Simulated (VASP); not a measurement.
Write the native input for VASP 6.6.1 that does the following.

```yaml
Task: relaxation of cell and atoms
Functional: PBE
Potentials_or_basis: VASP PAW PBE potentials, release 64 (Mg)
Cutoff: 600 eV
k_mesh: 6 × 6 × 4
Occupations: gaussian, width 0.1 eV
Spin: no spin polarisation
Dipole_correction: no
Further_INCAR_settings: ALGO = Normal; EDIFF = 1e-06; IBRION = 2; EDIFFG = -0.0325; NSW = 90; ISIF = 3
```

The structure of Mg lies in POSCAR:

```
Mg
1.0
    5.4649133934      0.0000000000      0.0000000000
   -2.7324566967      4.7327538282      0.0000000000
    0.0000000000      0.0000000000      5.0299987810
Mg
4
Direct
    0.6611520145      0.0000000000      0.0000000000
    0.3388479855      0.3388479855      0.0000000000
    0.0000000000      0.6611520145      0.0000000000
    0.0000000000      0.0000000000      0.5000000000
```

The input as run:

INCAR

```
SYSTEM = Mg
PREC = Accurate
ENCUT = 600
EDIFF = 1E-6
ISMEAR = 0
SIGMA = 0.1
LREAL = .False.
LASPH = .True.
NELM = 60
ALGO = Normal
ISIF = 3
LWAVE = .False.
LCHARG = .False.
GGA = PE
IBRION = 2
NSW = 90
EDIFFG = -0.0325
```

KPOINTS

```
Automatic mesh
0
Gamma
  6 6 4
  0 0 0
```

Potentials or basis: VASP PAW PBE potentials, release 64 (Mg).

Command:

```console
$ cat potpaw_PBE.64/Mg/POTCAR > POTCAR
$ mpirun -np 1 vasp_std > vasp.out
```

Results of the run:

```yaml
Relaxed_volume: 30.09 Å³/atom
Relaxed_cell: a = 5.431 Å, b = 5.431 Å, c = 4.712 Å, α = 90.00°, β = 90.00°, γ = 120.00°
Space_group_after_relaxing_to_0.05_Å: P-62m (No. 189)
Energy_gained_by_relaxing: 14.8 meV/atom
Ionic_steps: 9
Pressure_after_relaxing: 0.0 GPa
Largest_force_after_relaxing: 0.018 eV/Å
Band_gap_on_the_k_mesh: zero (band 4 reaches 2.75 eV, above the bottom of band 5 at 0.53 eV)
```

Run time: 2.1 min on 1 thread of Intel Xeon 6975P-C, on a shared host, peak memory 0.3 GiB.
